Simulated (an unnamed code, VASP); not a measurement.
SnO2: VASP beside the unnamed code

```xyz
6
Lattice="-1.9507 1.5545 4.9776 1.9925 -2.0446 5.1852 2.1146 2.2085 -5.1689" Properties=species:S:1:pos:R:3 pbc="T T T"
Sn    0.0907    1.6461    2.5095
Sn   -0.0819    0.1220   -0.0779
O     0.1968   -0.3147    7.9869
O    -0.1509    1.8170    4.6151
O     0.0570   -0.3316    1.9256
O     0.2071    1.8482    0.5388
```

Change from the starting cell: all atoms moved at random (sigma 0.15 Å a component), cell strained at random (sigma 0.05).

Alike in both runs: task single point; functional LDA; k mesh 10 × 10 × 10; occupations gaussian, width 0.05 eV; no spin polarisation.

|  | VASP | unnamed code |
| --- | --- | --- |
| version | VASP 6.6.1 | unnamed code |
| potentials or method | VASP PAW LDA potentials, release 64 (Sn_d, O) | scalar-relativistic, plane waves, PAW |
| plane-wave cutoff (eV) | 520 | 420 |
| valence electrons in the cell | 52 | 52 |

```csv
,VASP,unnamed code,unnamed code less VASP
gap on the k mesh at the Fermi level (eV),0.44,0.44,+0.005
least direct gap on the mesh (eV),0.93,0.93,+0.001
pressure (GPa),16.7,15.8,-0.93
"traceless stress, the component that is largest in VASP (GPa)",18.59,18.50,-0.096
rms of the force components (eV/Å),2.867,2.821,-0.0457
```

LDA's correlation is that of Perdew and Zunger in VASP and of Perdew and Wang (1992) in the unnamed code. Atom by atom the forces differ by 0.060 eV/Å (rms over components).

Cost of the runs:

|  | VASP | unnamed code |
| --- | --- | --- |
| wall time | not given | 70 s |
| run on | 4 cores (one MPI rank each) | 2 threads |
| processor | AMD EPYC 7R43 (Zen 3) | Arm Neoverse V2 |
| launch command | `mpirun -np 4 vasp_std > vasp.out` | `dft run input.yaml --threads 2 --pin off --max-ram 5120MiB --backend cpu --events-out ev --progress --plain --runs-dir out` |

Each run was timed once on a host shared with other jobs, which can slow it. A run may also have computed things that aren't shown. The unnamed code was a development build. These times show the scale of the cost.
